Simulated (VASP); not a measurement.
# BN (R3m) in VASP: notebook

The runs below take BN through single point, with LDA.

All numbers are computed with VASP 6.6.1; they aren't measurements. Logs are shortened: lines on timing, memory, paths and dates and some standing lists are left out, and cuts for length are marked.

### 1 The cell of the first run

It takes space group R3m (No. 160, trigonal). Conventional cell: a = 2.704 Å, b = 2.704 Å, c = 5.870 Å, α = 90.00°, β = 90.00°, γ = 120.00°. B (site symmetry 3m) has 4 N at 1.47 to 1.64 Å within 2.0 Å. N (site symmetry 3m) has 4 B at 1.47 to 1.64 Å within 2.0 Å.

### 2 Single point, LDA (6.19 Å³/atom)

File INCAR:

```
PREC = Accurate
ENCUT = 600
EDIFF = 1E-6
ISMEAR = 0
SIGMA = 0.05
LREAL = False
LASPH = True
NELM = 120
ALGO = Normal
ISIF = 2
LWAVE = False
LCHARG = False
GGA = CA
NBANDS = 11
GGA_COMPAT = False
```

File KPOINTS:

```
Automatic mesh
0
Gamma
  12 12 12
```

File POSCAR:

```
BN
1.0
    0.0000000000      1.9118206632      1.9118206632
    1.9118206632      0.0000000000      1.9118206632
    1.7670321117      1.7670321117      0.1447885516
B N
1 1
Direct
    0.0000000000      0.0000000000      0.0000000000
    0.7500000000      0.7500000000      0.7500000000
```

Potentials or basis: VASP PAW LDA potentials, release 64 (B, N).

Started as:

```bash
$ cat potpaw_LDA.64/B/POTCAR potpaw_LDA.64/N/POTCAR > POTCAR
$ mpirun -np 1 vasp_std > vasp.out
```

OUTCAR:

```text
PREC = Accurate
   ENCUT = 600
   EDIFF = 1E-6
   ISMEAR = 0
   LREAL = False
   LASPH = True
   NELM = 120
   ISIF = 2
   GGA = CA

 ion  position               nearest neighbor table
   1  0.000  0.000  0.000-   2 1.47   2 1.64   2 1.64   2 1.64
   2  0.750  0.750  0.750-   1 1.47   1 1.64   1 1.64   1 1.64

  LATTYP: Found a trigonal (rhomboedric) cell.
 ALAT       =     2.5031517517
 COS(alpha) =     0.4166624355

  Lattice vectors:

 A1 = (   1.7670321117,  -0.1447885515,  -1.7670321116)
 A2 = (  -0.1447885515,   1.7670321117,  -1.7670321116)
 A3 = (   1.7670321117,   1.7670321117,   0.1447885516)

Analysis of symmetry for initial positions (statically):
=====================================================================
 Subroutine PRICEL returns:
 Original cell was already a primitive cell.

 Routine SETGRP: Setting up the symmetry group for a
 trigonal (rhombohedral) supercell.

 Subroutine GETGRP returns: Found  6 space group operations
 (whereof  6 operations were pure point group operations)
 out of a pool of 12 trial point group operations.

The static configuration has the point symmetry C_3v.

Analysis of symmetry for dynamics (positions and initial velocities):
=====================================================================
 Subroutine PRICEL returns:
 Original cell was already a primitive cell.

 Routine SETGRP: Setting up the symmetry group for a
 trigonal (rhombohedral) supercell.

 Subroutine GETGRP returns: Found  6 space group operations
 (whereof  6 operations were pure point group operations)
 out of a pool of 12 trial point group operations.

The dynamic configuration has the point symmetry C_3v.

 Subroutine INISYM returns: Found  6 space group operations
 (whereof  6 operations are pure point group operations),
 and found     1 'primitive' translations

----------------------------------------------------------------------------------------

                                     Primitive cell

  volume of cell :      12.3880

  direct lattice vectors                    reciprocal lattice vectors
     0.000000000  1.911820663  1.911820663    -0.272703302  0.250358311  0.272703302
     1.911820663  0.000000000  1.911820663     0.250358311 -0.272703302  0.272703302
     1.767032112  1.767032112  0.144788552     0.295048293  0.295048293 -0.295048293

  length of vectors
     2.703722711  2.703722711  2.503151752     0.459797201  0.459797201  0.511038633

  position of ions in fractional coordinates (direct lattice)
     0.000000000  0.000000000  0.000000000
     0.750000000  0.750000000  0.750000000

  ion indices of the primitive-cell ions
   primitive index   ion index
                 1           1
                 2           2

----------------------------------------------------------------------------------------

 KPOINTS: Automatic mesh

Automatic generation of k-mesh.
 Grid dimensions read from file:
 generate k-points for:   12   12   12

 Generating k-lattice:

  Cartesian coordinates                     Fractional coordinates (reciprocal lattice)
    -0.022725275  0.020863193  0.022725275     0.083333333  0.000000000  0.000000000
     0.020863193 -0.022725275  0.022725275     0.000000000  0.083333333  0.000000000
     0.024587358  0.024587358 -0.024587358     0.000000000  0.000000000  0.083333333

  Length of vectors
     0.038316433  0.038316433  0.042586553

  Shift w.r.t. Gamma in fractional coordinates (k-lattice)
     0.000000000  0.000000000  0.000000000

 Subroutine IBZKPT returns following result:
 ===========================================

 Found    189 irreducible k-points:

 Following reciprocal coordinates:
            Coordinates               Weight
  0.000000  0.000000  0.000000      1.000000
  0.083333  0.000000  0.000000      6.000000
  0.166667  0.000000  0.000000      6.000000
  0.250000  0.000000  0.000000      6.000000
  0.333333  0.000000  0.000000      6.000000
  0.416667  0.000000 -0.000000      6.000000
[... 16 lines left out ...]
  0.500000  0.166667  0.000000     12.000000
 -0.416667  0.166667 -0.000000     12.000000
 [... further k-points ...]
   k-points           NKPTS =    189   k-points in BZ     NKDIM =    189   number of bands    NBANDS=     11
   number of dos      NEDOS =    301   number of ions     NIONS =      2
   total plane-waves  NPLWV =  11520
   dimension x,y,z NGX =    24 NGY =   24 NGZ =   20
   dimension x,y,z NGXF=    48 NGYF=   48 NGZF=   40
   ions per type =               1   1
   NGX,Y,Z   is equivalent  to a cutoff of  14.76, 14.76, 13.28 a.u.
   NGXF,Y,Z  is equivalent  to a cutoff of  29.51, 29.51, 26.57 a.u.
 SYSTEM =  unknown system
   PREC   = accura    normal or accurate (medium, high low for compatibility)
   ISTART =      0    job   : 0-new  1-cont  2-samecut
   ICHARG =      2    charge: 1-file 2-atom 10-const
   ISPIN  =      1    spin polarized calculation?
   LNONCOLLINEAR =      F non collinear calculations
   LSORBIT =      F    spin-orbit coupling
   LASPH  =      T    aspherical Exc in radial PAW
   ENCUT  =  600.0 eV  44.10 Ry    6.64 a.u.   5.40  5.40  5.00*2*pi/ulx,y,z
   NELM   =    120;   NELMIN=  2; NELMDL= -5     # of ELM steps
   EDIFF  = 0.1E-05   stopping-criterion for ELM
   LREAL  =      F    real-space projection
   EDIFFG = 0.1E-04   stopping-criterion for IOM
   NSW    =      0    number of steps for IOM
   IBRION =     -1    ionic relax: 0-MD 1-quasi-New 2-CG
   NFREE  =      0    steps in history (QN), initial steepest desc. (CG)
   ISIF   =      2    stress and relaxation
   ISYM   =      2    0-nonsym 1-usesym 2-fastsym
   POTIM  = 0.5000    time-step for ionic-motion
   TEBEG  =    0.0;   TEEND  =   0.0 temperature during run
   PSTRESS=    0.0 pullay stress
   NELECT =       8.0000    total number of electrons
   NUPDOWN=      -1.0000    fix difference up-down
   EMIN   =  10.00;   EMAX   =-10.00  energy-range for DOS
   EFERMI =   0.00;   METHOD = LEGACY
   ISMEAR =     0;   SIGMA  =   0.05  broadening in eV -4-tet -1-fermi 0-gaus
   EFERMI_NEDOS =   21; number of points for ismear=-14 and -15
   IALGO  =     38    algorithm
   IMIX   =      4    mixing-type and parameters
     AMIX     =   0.40;   BMIX     =  1.00
     AMIX_MAG =   1.60;   BMIX_MAG =  1.00
  volume/ion in A,a.u.               =       6.19        41.80
  Fermi-wavevector in a.u.,A,eV,Ry     =   1.415048  2.674053 27.243763  2.002360
  Thomas-Fermi vector in A             =   2.536527
   LORBIT       =      0    0 simple, 1 ext, 2 COOP (PROOUT), +10 PAW based schemes
   GGA     = CA    functional components
   LHFCALC =     F    Hartree Fock is set to
   AEXX    =    0.0000 exact exchange contribution
   IVDW    =     0    specifies the selected vdW correction
   LEPSILON=     F    determine dielectric tensor
   LRPA    =     F    only Hartree local field effects (RPA)
 non-spin polarized calculation
 Gauss-broadening in eV      SIGMA  =   0.05
  energy-cutoff  :      600.00
  volume of cell :       12.39
 maximum number of plane-waves:       440
 NGX is ok and might be reduce to    24

 number of electron       8.0000000 magnetization

 Free energy of the ion-electron system (eV)
  ---------------------------------------------------
  ext. energy  EPLUGINS =         0.00000000
  ---------------------------------------------------
  free energy    TOTEN  =       -19.03322155 eV

  energy without entropy =      -19.03322155  energy(sigma->0) =      -19.03322155

 E-fermi :   7.0152     XC(G=0): -12.8691

 val. band max:        6.7713828690   @ k =   0.0000   0.0000   0.0000
 cond. band min:      10.7440195203   @ k =   0.5000   0.5000   0.0000
 fundamental gap:      3.9726366513
 Fermi energy:         7.0151799163

 k-point     1 :       0.0000    0.0000    0.0000
  band No.  band energies     occupation
      1     -12.7821      2.00000
      2       6.7521      2.00000
      3       6.7521      2.00000
      4       6.7714      2.00000
      5      14.2810      0.00000
      6      14.2810      0.00000
      7      14.3291      0.00000
      8      19.8586      0.00000
      9      30.5120      0.00000
     10      33.7190      0.00000
     11      33.7190      0.00000

 k-point     2 :       0.0833    0.0000    0.0000
  band No.  band energies     occupation
      1     -12.6286      2.00000
      2       5.7183      2.00000
      3       6.6306      2.00000
      4       6.6701      2.00000
      5      14.4823      0.00000
      6      14.5117      0.00000
      7      15.0858      0.00000
      8      20.0028      0.00000
      9      30.2754      0.00000
     10      31.4687      0.00000
     11      33.1315      0.00000

 k-point     3 :       0.1667    0.0000    0.0000
  band No.  band energies     occupation
      1     -12.1746      2.00000
      2       3.5891      2.00000
      3       6.2974      2.00000
      4       6.3351      2.00000
      5      14.9351      0.00000
      6      15.0737      0.00000
      7      16.5411      0.00000
      8      20.3972      0.00000
      9      29.7202      0.00000
     10      29.7392      0.00000
     11      32.2846      0.00000

 k-point     4 :       0.2500    0.0000    0.0000
  band No.  band energies     occupation
      1     -11.4442      2.00000
      2       1.2045      2.00000
      3       5.8500      2.00000
      4       5.9958      2.00000
      5      15.4527      0.00000
      6      15.6760      0.00000
      7      17.7834      0.00000
      8      20.8928      0.00000
      9      28.9286      0.00000
     10      29.2905      0.00000
     11      31.9162      0.00000

 k-point     5 :       0.3333    0.0000    0.0000
  band No.  band energies     occupation
      1     -10.5014      2.00000
      2      -1.0398      2.00000
      3       5.4566      2.00000
      4       5.7103      2.00000
      5      15.8631      0.00000
      6      16.0728      0.00000
      7      18.6167      0.00000
      8      21.2839      0.00000
      9      29.0662      0.00000
     10      29.1660      0.00000
     11      31.8873      0.00000
[... 211 lines left out ...]
 k-point    21 :       0.3333    0.1667    0.0000
  band No.  band energies     occupation
      1     -10.5478      2.00000
      2       0.4906      2.00000
      3       4.4115      2.00000
      4       4.7881      2.00000
      5      14.5067      0.00000
      6      17.3068      0.00000
      7      18.6694      0.00000
      8      20.8789      0.00000
      9      25.4085      0.00000
     10      31.7780      0.00000
     11      34.1660      0.00000

 k-point    22 :       0.4167    0.1667    0.0000
  band No.  band energies     occupation
      1      -9.5930      2.00000
      2      -1.4558      2.00000
      3       3.9343      2.00000
      4       4.5747      2.00000
      5      15.2157      0.00000
      6      17.7407      0.00000
      7      19.0538      0.00000
      8      20.8940      0.00000
      9      26.1219      0.00000
     10      31.4694      0.00000
     11      33.7777      0.00000

 k-point    23 :       0.5000    0.1667    0.0000
  band No.  band energies     occupation
      1      -8.7875      2.00000
      2      -2.7918      2.00000
      3       3.4113      2.00000
      4       4.5846      2.00000
      5      15.7790      0.00000
      6      17.8372      0.00000
      7      19.6640      0.00000
      8      21.0983      0.00000
      9      26.4330      0.00000
     10      31.3151      0.00000
     11      33.4059      0.00000

 k-point    24 :      -0.4167    0.1667   -0.0000
  band No.  band energies     occupation
      1      -8.7171      2.00000
      2      -2.8884      2.00000
      3       2.9888      2.00000
      4       4.8047      2.00000
      5      16.2320      0.00000
      6      17.6405      0.00000
      7      19.7936      0.00000
      8      21.6852      0.00000
      9      26.5302      0.00000
     10      31.0936      0.00000
     11      32.7633      0.00000

 [... further k-points ...]

------------------------ aborting loop because EDIFF is reached ----------------------------------------

  FORCE on cell =-STRESS in cart. coord.  units (eV):
  Direction    XX          YY          ZZ          XY          YZ          ZX
  --------------------------------------------------------------------------------------
  -------------------------------------------------------------------------------------
  Total       -1.4949642     -1.4949642     -1.4949642      2.6062899     -2.6062899     -2.6062899
  in kB     -193.3482226   -193.3482226   -193.3482226    337.0793208   -337.0793208   -337.0793208
  external PRESSURE =    -193.3482226 kB  Pullay stress =       0.0000000 kB

 VOLUME and BASIS-vectors are now :
 -----------------------------------------------------------------------------
  energy-cutoff  :      600.00
  volume of cell :       12.39
      direct lattice vectors                 reciprocal lattice vectors
     0.000000000  1.911820663  1.911820663    -0.272703302  0.250358311  0.272703302
     1.911820663  0.000000000  1.911820663     0.250358311 -0.272703302  0.272703302
     1.767032112  1.767032112  0.144788552     0.295048293  0.295048293 -0.295048293

 POSITION                                       TOTAL-FORCE (eV/Angst)
 -----------------------------------------------------------------------------------
      0.00000      0.00000      0.00000        -0.382243     -0.382243      0.382243
      2.75914      2.75914      2.97632         0.382243      0.382243     -0.382243
 -----------------------------------------------------------------------------------
    total drift:                                0.000162      0.000162     -0.000163

  FREE ENERGIE OF THE ION-ELECTRON SYSTEM (eV)
  ---------------------------------------------------
  free  energy   TOTEN  =       -19.0332215474 eV

  energy  without entropy=      -19.0332215474  energy(sigma->0) =      -19.03322155
```

Wall time 12 s (1 thread of Intel Xeon Platinum 8375C at 2.90GHz (Ice Lake), shared host); peak memory 0.14 GiB.

What came out:

- Free energy: -19.0332 eV
- Pressure: -19.3 GPa
- Largest force: 0.662 eV/Å
- Band gap on the k mesh: 3.97 eV (least direct gap 7.51 eV)

Forces in eV/Å, atoms in the order of the input:
```
B   -0.382 -0.382  0.382
N    0.382  0.382 -0.382
```

Levels at points of the mesh, in eV from the valence-band top:
| k point | band 1 | band 2 | band 3 | band 4 | band 5 | band 6 | band 7 | band 8 | band 9 |
| --- | --- | --- | --- | --- | --- | --- | --- | --- | --- |
| (0.00, 0.00, 0.00) | -19.55 | -0.02 | -0.02 | 0.00 | 7.51 | 7.51 | 7.56 | 13.09 | 23.74 |
| (0.50, 0.00, 0.00) | -15.82 | -10.36 | -1.67 | -1.31 | 9.40 | 9.49 | 12.47 | 14.83 | 22.22 |
| (0.50, 0.50, 0.00) | -14.20 | -8.56 | -5.38 | -3.77 | 3.97 | 9.46 | 16.05 | 16.77 | 20.50 |
| (0.00, 0.00, 0.50) | -14.55 | -9.84 | -2.70 | -2.70 | 7.68 | 9.49 | 9.49 | 14.53 | 22.14 |

Caveat: the cell stands under tension. A k mesh can miss the band edges.

### 3 Single point, LDA (6.19 Å³/atom)

File INCAR:

```
SYSTEM = BN
  PREC = Accurate
  ENCUT = 600
  EDIFF = 1E-6
  ISMEAR = 0
  SIGMA = 0.05
  LREAL = .False.
  LASPH = .True.
  NELM = 120
  ALGO = Normal
  ISIF = 2
  LWAVE = .False.
  LCHARG = .False.
  GGA = CA
  NBANDS = 11
  GGA_COMPAT = .False.
```

File KPOINTS:

```
Automatic mesh
0
Gamma
  12 12 12
  0 0 0
```

File POSCAR:

```
BN
1.0
    0.0000000000      1.7641209948      1.7641209948
    1.7641209948      0.0000000000      1.7641209948
    1.9148945359      1.9148945359     -0.1507735410
B N
1 1
Direct
    0.0000000000      0.0000000000      0.0000000000
    0.7500000000      0.7500000000      0.7500000000
```

Potentials or basis: VASP PAW LDA potentials, release 64 (B, N).

Started as:

```bash
$ cat potpaw_LDA.64/B/POTCAR potpaw_LDA.64/N/POTCAR > POTCAR
$ mpirun -np 1 vasp_std > vasp.out
```

Run time: 14 s. Hardware: 1 thread of Intel Xeon Platinum 8375C at 2.90GHz (Ice Lake), shared host; peak memory 0.14 GiB.

The run converged. Its results:

```
Free energy            : -19.0567 eV
Pressure               : -20.2 GPa
Largest force          : 0.690 eV/Å
Band gap on the k mesh : 3.74 eV (least direct gap 4.87 eV)
```

Forces in eV/Å, atoms in the order of the input:
```
B   -0.399 -0.399  0.399
N    0.399  0.399 -0.399
```

Stress tensor (GPa, compression positive):
```
-20.17 -29.97  29.97
-29.97 -20.17  29.97
 29.97  29.97 -20.17
```

Levels at points of the mesh, in eV from the valence-band top:
```csv
k point,band 1,band 2,band 3,band 4,band 5,band 6,band 7,band 8
"(0.00, 0.00, 0.00)",-19.83,-0.80,0.00,0.00,4.87,9.30,9.30,11.12
"(0.50, 0.00, 0.00)",-15.44,-10.45,-2.36,-2.30,7.39,10.02,10.95,14.48
"(0.50, 0.50, 0.00)",-14.46,-8.89,-5.41,-4.24,3.74,9.14,15.47,16.73
"(0.00, 0.00, 0.50)",-16.75,-10.73,-1.21,-1.21,10.86,10.86,11.55,13.40
```

Caveat: the cell stands under tension. A k mesh can miss the band edges.

(Part 1 of 2 ends here.)
